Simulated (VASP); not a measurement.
# K2HgSe2O (P1) in VASP: further runs, part 2 of 2

VASP 6.6.1. Earlier steps stand in the parts before.

## (3) Single point, PBE+D3(BJ)

INCAR reads:

```
SYSTEM = K2HgSe2O
PREC     = Accurate       ! precision mode
ENCUT    = 520            ! plane-wave cutoff, eV
EDIFF    = 1E-6           ! SCF threshold, eV
ISMEAR   = -1             ! smearing method
SIGMA    = 0.05           ! smearing width, eV
LREAL    = .False.        ! projectors in reciprocal space
LASPH    = .True.         ! aspherical terms in the spheres
NELM     = 120            ! most SCF steps
ALGO     = Normal         ! electronic algorithm
ISIF     = 2              ! what is computed and relaxed
LWAVE    = .False.        ! write WAVECAR
LCHARG   = .False.        ! write CHGCAR
GGA      = PE             ! functional
IVDW     = 12             ! dispersion correction
NBANDS   = 114            ! bands
GGA_COMPAT= .False.
```

KPOINTS reads:

```
regular mesh
0
Gamma
  1 1 1
  0 0 0
```

POSCAR reads:

```
K2HgSe2O
1.0
   12.1430280000      0.0000000000      0.0000000000
    0.0000000000      7.8735560000      0.0000000000
   -0.3746530000      0.0000000000      7.5177960000
K Hg Se O
8 4 8 4
Direct
    0.9012233795      0.5621221212      0.7473067904
    0.1017528491      1.0884789541      0.7740167464
    0.1180719921      0.3928720390      0.2777276744
    0.8924794987     -0.1214444909      0.2396979115
    0.3538720063      0.8243162302      0.0503871081
    0.6071985075      0.2557675338      0.4903963875
    0.6658193047      0.1440137087      0.9965553734
    0.3618774736      0.7134895592      0.5471417421
    0.6465670832      0.8050619060      0.5925007808
    0.3530545623      0.3465270330      0.9084444430
    0.3258983337      0.2203070633      0.4345156479
    0.6693098588      0.6468868704      0.0983532940
    0.8234222623     -0.0324122925      0.7239754843
    0.1691395249      0.5388924649      0.8198679507
    0.1863696950      0.9862506852      0.3376255488
    0.8143393342      0.4367022982      0.2342042801
    0.5746724022      0.9003682707      0.2724202679
    0.4219754748      0.4423287267      0.2385140539
    0.4198355198      0.0849679611      0.7240685967
    0.5793311739      0.5471987498      0.7845517489
    0.9140949049      0.5253915766      0.3840354274
    0.1300156767      0.0909881126      0.1342148683
    0.1104821509      0.3867502816      0.6485677451
    0.8587111559      0.8760463506      0.9511564294
```

Potentials or basis: VASP PAW PBE potentials, release 64 (K_sv, Hg, Se, O).

Launch:

```sh
$ cat potpaw_PBE.64/K_sv/POTCAR potpaw_PBE.64/Hg/POTCAR potpaw_PBE.64/Se/POTCAR potpaw_PBE.64/O/POTCAR > POTCAR
$ mpirun -np 1 vasp_gam > vasp.out
```

OUTCAR:

```text
SYSTEM = K2HgSe2O
   PREC = Accurate
   ENCUT = 520
   EDIFF = 1E-6
   ISMEAR = -1
   LREAL = .False.
   LASPH = .True.
   NELM = 120
   ISIF = 2
   GGA = PE
   IVDW = 12
 IVDW          = 12

 ion  position               nearest neighbor table
   1  0.901  0.562  0.747-  21 2.76  14 3.28   9 3.77
   2  0.102  0.088  0.774-  23 2.54  22 2.72  10 3.76
   3  0.118  0.393  0.278-  22 2.62  23 2.80  21 2.84  11 3.05
   4  0.892  0.879  0.240-  24 2.19  12 3.39
   5  0.354  0.824  0.050-  17 3.15  15 3.30
   6  0.607  0.256  0.490-  20 3.22  18 3.22  19 3.24  17 3.26  11 3.43   9 3.66
   7  0.666  0.144  0.997-  17 3.07  13 3.19
   8  0.362  0.713  0.547-  18 3.26  19 3.28   9 3.53
[... 353 lines left out ...]
  in kB      -2.14661   -11.42967   -11.62357     2.18857     1.00573    12.24411
  external pressure =       -8.40 kB  Pullay stress =        0.00 kB

 VOLUME and BASIS-vectors are now :
 -----------------------------------------------------------------------------
  energy-cutoff  :      520.00
  volume of cell :      718.77
      direct lattice vectors                 reciprocal lattice vectors
    12.143028000  0.000000000  0.000000000     0.082351782  0.000000000  0.004104041
     0.000000000  7.873556000  0.000000000     0.000000000  0.127007416  0.000000000
    -0.374653000  0.000000000  7.517796000     0.000000000  0.000000000  0.133017709

 POSITION                                       TOTAL-FORCE (eV/Angst)
 -----------------------------------------------------------------------------------
     10.66360      4.42590      5.61810         0.065023     -0.124537     -0.164168
      0.94560      0.69664      5.81890         0.030682     -0.157621      0.213443
      1.32970      3.09330      2.08790        -0.779406      0.453740     -0.063190
     10.74760      6.91736      1.80200         0.478289     -0.003825      1.662720
      4.27820      6.49030      0.37880        -0.169375      0.001891     -0.096471
      7.18950      2.01380      3.68670         0.397110      0.145071     -0.105165
[... 16 lines left out ...]
      1.09860      3.04510      4.87580         0.339230      1.071053      0.741390
     10.07100      6.89760      7.15060        -0.594533      0.415235     -2.622081
 -----------------------------------------------------------------------------------
    total drift:                                0.000096      0.000290     -0.000017

  FREE ENERGIE OF THE ION-ELECTRON SYSTEM (eV)
  ---------------------------------------------------
  free  energy   TOTEN  =       -80.9731565857 eV

  energy  without entropy=      -80.9720752873  energy(sigma->0) =      -80.97261594
```

Wall time 3.4 min (1 thread of Intel Xeon 8481C, shared host); peak memory 0.64 GiB.

Results:

- Free energy: -80.9732 eV
- Pressure: -0.8 GPa
- Largest force: 2.721 eV/Å
- Dispersion energy per atom: -0.224 eV

Forces in eV/Å, atoms in the order of the input:
```
K    0.065 -0.125 -0.164
K    0.031 -0.158  0.213
K   -0.779  0.454 -0.063
K    0.478 -0.004  1.663
K   -0.169  0.002 -0.096
K    0.397  0.145 -0.105
K    0.065  0.248 -0.246
K   -0.060 -0.093  0.031
Hg   0.080 -0.240  0.056
Hg  -0.140  0.173  0.020
Hg   0.539 -0.126 -0.138
Hg  -0.243  0.019  0.025
Se   0.412 -0.311  0.827
Se   0.094 -1.160 -0.794
Se  -0.657  0.317 -0.774
Se   0.019 -0.643 -0.358
Se   0.005 -0.063  0.278
Se  -0.230 -0.106  0.141
Se   0.132 -0.052  0.764
Se   0.038  0.302  0.028
O    0.126  0.556  0.228
O    0.053 -0.621  0.345
O    0.339  1.071  0.741
O   -0.595  0.415 -2.622
```

Stress tensor (GPa, compression positive):
```
-0.21  0.22  1.22
 0.22 -1.14  0.10
 1.22  0.10 -1.16
```

Levels at points of the mesh, in eV from the Fermi level:
```tsv
k point	band 94	band 95	band 96	band 97	band 98	band 99
(0.00, 0.00, 0.00)	-0.63	-0.52	-0.37	0.37	1.56	1.60
```

Caveat: the k points lie up to 0.84 Å⁻¹ apart, too coarse for converged energies, forces and pressures; the atoms stand as in a frame of molecular dynamics; spin-orbit coupling is left out, which moves the levels of the heavy elements; forces of over 1 eV/Å act on the atoms, so gaps and moduli don't describe the material at rest.

## (4) Single point, PBE+D3(BJ)

INCAR reads:

```
  PREC = Accurate
  ENCUT = 520
  EDIFF = 1E-6
  ISMEAR = -1
  SIGMA = 0.05
  LREAL = False
  LASPH = True
  NELM = 120
  ALGO = Normal
  ISIF = 2
  LWAVE = False
  LCHARG = False
  GGA = PE
  IVDW = 12
  NBANDS = 114
  GGA_COMPAT = False
```

KPOINTS reads:

```
Automatic mesh
0
Gamma
  1 1 1
```

POSCAR reads:

```
K2HgSe2O
1.0
   12.1430280000      0.0000000000      0.0000000000
    0.0000000000      7.8735560000      0.0000000000
   -0.3746530000      0.0000000000      7.5177960000
K Hg Se O
8 4 8 4
Direct
    0.9093271425      0.5040543307      0.7115516303
    0.0605691371      0.9997134713      0.7780338812
    0.0599426525      0.5221020845      0.2706112270
    0.9063036448     -0.0576867682      0.2300009205
    0.3455423922      0.8611356800      0.0315784041
    0.6301812410      0.2882814322      0.5106283810
    0.6185681168      0.2301120358      0.9904897659
    0.3412008299      0.6926857445      0.5205115967
    0.6552724688      0.8087451210      0.6290939525
    0.3459091802      0.3333563640      0.8975901980
    0.3475024843      0.1964677714      0.3740324957
    0.6612046630      0.6498207417      0.1239192976
    0.8090025161      0.0094620525      0.7477324471
    0.1733531830      0.5325801963      0.8024293290
    0.1744045573      0.9959794532      0.3117536044
    0.8134576948      0.4592334137      0.2792972834
    0.5955400345      0.9186065356      0.2916280250
    0.4427426851      0.4352163114      0.2168321673
    0.4285164465      0.0966780448      0.7056855493
    0.5688501308      0.5822654973      0.7979732358
    0.9053761991      0.7280446091      0.4620503137
    0.1286358202      0.1532344471      0.0660033872
    0.0882878011      0.2993310773      0.5407169867
    0.8821958541      0.8318604707      0.8902343187
```

Potentials or basis: VASP PAW PBE potentials, release 64 (K_sv, Hg, Se, O).

Launch:

```sh
$ cat potpaw_PBE.64/K_sv/POTCAR potpaw_PBE.64/Hg/POTCAR potpaw_PBE.64/Se/POTCAR potpaw_PBE.64/O/POTCAR > POTCAR
$ mpirun -np 1 vasp_gam > vasp.out
```

OUTCAR:

```text
PREC = Accurate
   ENCUT = 520
   EDIFF = 1E-6
   ISMEAR = -1
   LREAL = False
   LASPH = True
   NELM = 120
   ISIF = 2
   GGA = PE
   IVDW = 12
 IVDW          = 12

 ion  position               nearest neighbor table
   1  0.909  0.504  0.712-  21 2.57  14 3.25
   2  0.061  1.000  0.778-  22 2.58  24 2.71  13 3.05
   3  0.060  0.522  0.271-  23 2.69  16 3.04   4 3.80
   4  0.906  0.942  0.230-  21 2.43  24 2.70   3 3.80  12 3.82
   5  0.346  0.861  0.032-  15 3.21  19 3.27  11 3.69
   6  0.630  0.288  0.511-  16 3.19  20 3.28  19 3.28  11 3.61   7 3.65
   7  0.619  0.230  0.990-  20 3.17  18 3.23  19 3.25  10 3.45  12 3.49   6 3.65
   8  0.341  0.693  0.521-  14 3.27
   9  0.655  0.809  0.629-  20 2.46  13 2.57  17 2.75
  10  0.346  0.333  0.898-  19 2.59  14 2.69  18 2.74   7 3.45  11 3.74
  11  0.348  0.196  0.374-  18 2.53  15 2.65  19 2.75   6 3.61   5 3.69  10 3.74
  12  0.661  0.650  0.124-  17 2.61  16 2.61  20 2.70  18 3.25   7 3.49   4 3.82
  13  0.809  0.009  0.748-  24 1.95   9 2.57   2 3.05
  14  0.173  0.533  0.802-  10 2.69   1 3.25   8 3.27
  15  0.174  0.996  0.312-  22 2.27  11 2.65   5 3.21
  16  0.813  0.459  0.279-  12 2.61   3 3.04   6 3.19
[... 224 lines left out ...]
      1     -29.9988      2.00000
      2     -29.9196      2.00000
      3     -29.6937      2.00000
      4     -29.6465      2.00000
      5     -28.8753      2.00000
      6     -28.7001      2.00000
[... 100 lines left out ...]
    107       3.9678      0.00000
    108       4.0734      0.00000
 [bands above 108 left out]

------------------------ aborting loop because EDIFF is reached ----------------------------------------

 Edisp (eV)   -5.37367

 E8    (eV) :    -2.4651

  FORCE on cell =-STRESS in cart. coord.  units (eV):
  Direction    XX          YY          ZZ          XY          YZ          ZX
  --------------------------------------------------------------------------------------
  -------------------------------------------------------------------------------------
  Total      -3.00325   -14.99200   -11.86350     3.03402    -0.33494    -2.21400
  in kB      -6.69444   -33.41810   -26.44448     6.76302    -0.74661    -4.93515
  external pressure =      -22.19 kB  Pullay stress =        0.00 kB

 VOLUME and BASIS-vectors are now :
 -----------------------------------------------------------------------------
  energy-cutoff  :      520.00
  volume of cell :      718.77
      direct lattice vectors                 reciprocal lattice vectors
    12.143028000  0.000000000  0.000000000     0.082351782  0.000000000  0.004104041
     0.000000000  7.873556000  0.000000000     0.000000000  0.127007416  0.000000000
    -0.374653000  0.000000000  7.517796000     0.000000000  0.000000000  0.133017709

 POSITION                                       TOTAL-FORCE (eV/Angst)
 -----------------------------------------------------------------------------------
     10.77540      3.96870      5.34930         0.081553      0.173638      0.119346
      0.44400      7.87130      5.84910         0.398887      0.252585     -0.363787
      0.62650      4.11080      2.03440         0.382097     -0.348694      0.059243
     10.91910      7.41936      1.72910        -0.197988      0.420000     -0.289876
      4.18410      6.78020      0.23740         0.182874     -0.173252     -0.143158
      7.46100      2.26980      3.83880         0.002998     -0.115039     -0.085702
[... 16 lines left out ...]
      0.86950      2.35680      4.06500         0.601261      0.729176      0.941380
     10.37900      6.54970      6.69260        -0.978796      1.840762     -0.825668
 -----------------------------------------------------------------------------------
    total drift:                                0.000534      0.000155     -0.000801

  FREE ENERGIE OF THE ION-ELECTRON SYSTEM (eV)
  ---------------------------------------------------
  free  energy   TOTEN  =       -75.0596391189 eV

  energy  without entropy=      -74.9828803961  energy(sigma->0) =      -75.02125976
```

OSZICAR:

```text
N       E                     dE             d eps       ncg     rms          rms(c)
DAV:   1     0.205864063371E+04    0.20586E+04   -0.98267E+04   236   0.159E+03
DAV:   2     0.178608821840E+03   -0.18800E+04   -0.17598E+04   262   0.430E+02
DAV:   3    -0.751270602189E+02   -0.25374E+03   -0.24914E+03   296   0.143E+02
[... 16 lines left out ...]
DAV:  20    -0.696859469492E+02    0.87745E-05   -0.35349E-04   256   0.435E-02    0.454E-02
DAV:  21    -0.696859759036E+02   -0.28954E-04   -0.30792E-04   264   0.376E-02    0.418E-02
DAV:  22    -0.696859692684E+02    0.66352E-05   -0.56326E-05   224   0.163E-02    0.237E-02
DAV:  23    -0.696859678665E+02    0.14019E-05   -0.14312E-05   248   0.748E-03    0.103E-02
DAV:  24    -0.696859674669E+02    0.39958E-06   -0.37464E-06   184   0.415E-03
   1 F= -.75059639E+02 E0= -.75021260E+02  d E =-.767587E-01
```

stdout:

```text
POSCAR found type information on POSCAR K HgSeO
 POSCAR found :  4 types and      24 ions
 scaLAPACK will be used
 -----------------------------------------------------------------------------
|                                                                             |
|                                                                             |
|     You have a (more or less) 'large supercell' and for larger cells it     |
|     might be more efficient to use real-space projection operators.         |
|     Therefore, try LREAL= Auto in the INCAR file.                           |
|     Mind: For very accurate calculation, you might also keep the            |
|     reciprocal projection scheme (i.e. LREAL=.FALSE.).                      |
|                                                                             |
 -----------------------------------------------------------------------------

 LDA part: xc-table for (Slater+PW92), standard interpolation
 POSCAR, INCAR and KPOINTS ok, starting setup
 FFT: planning ... GRIDC
 FFT: planning ... GRID_SOFT
 FFT: planning ... GRID
 WAVECAR not read
 entering main loop
```

Run time: 5.6 min. Hardware: 1 thread of Intel Xeon (Emerald Rapids), shared host; peak memory 0.64 GiB.

What came out:

```yaml
Free_energy: -75.0596 eV
Pressure: -2.2 GPa
Largest_force: 3.026 eV/Å
Dispersion_energy_per_atom: -0.224 eV
```

Forces in eV/Å, atoms in the order of the input:
```
K    0.082  0.174  0.119
K    0.399  0.253 -0.364
K    0.382 -0.349  0.059
K   -0.198  0.420 -0.290
K    0.183 -0.173 -0.143
K    0.003 -0.115 -0.086
K    0.341 -0.423  0.152
K    0.228  0.060  0.100
Hg   0.165  0.605 -0.856
Hg  -0.742  0.252 -0.121
Hg  -0.453 -0.283  0.379
Hg   0.219  0.099  0.007
Se   1.170 -1.647  1.287
Se  -0.002 -0.821 -0.564
Se  -0.621  1.958 -2.201
Se   0.168  1.000  0.248
Se  -0.169  0.038  0.022
Se  -0.446  0.173 -0.190
Se  -0.191 -0.179  0.043
Se  -0.305 -0.429  0.458
O   -0.589 -1.490 -0.569
O    0.754 -1.693  2.393
O    0.601  0.729  0.941
O   -0.979  1.841 -0.826
```

Levels at points of the mesh, in eV from the Fermi level:
```csv
k point,band 92,band 93,band 94,band 95,band 96,band 97,band 98,band 99,band 100,band 101
"(0.00, 0.00, 0.00)",-0.49,-0.37,-0.34,-0.19,-0.13,0.14,0.17,0.89,0.93,1.98
```

Caveat: the k points lie up to 0.84 Å⁻¹ apart, too coarse for converged energies, forces and pressures; spin-orbit coupling is left out, which moves the levels of the heavy elements; forces of over 1 eV/Å act on the atoms, so gaps and moduli don't describe the material at rest.

## (5) Overview

```tsv
cell	pressure (GPa)	largest force (eV/Å)
as given, atomic positions A	-1.8	3.95
as given, atomic positions B	-0.8	2.72
as given, atomic positions C	-2.2	3.03
```

Alike in all rows: task single point; level PBE+D3(BJ); potentials or basis VASP PAW PBE potentials, release 64 (K_sv, Hg, Se, O); no spin polarisation; k mesh 1 × 1 × 1; cutoff (eV) 520; smearing fermi-dirac 0.05 eV.

Caveats: all runs use coarse meshes; spin-orbit coupling is left out, which moves the levels of the heavy elements; forces of over 1 eV/Å act on the atoms, so gaps and moduli don't describe the material at rest; the atoms stand as in a frame of molecular dynamics (at least some runs).

Absolute energies hang on the potentials; compare differences alone.
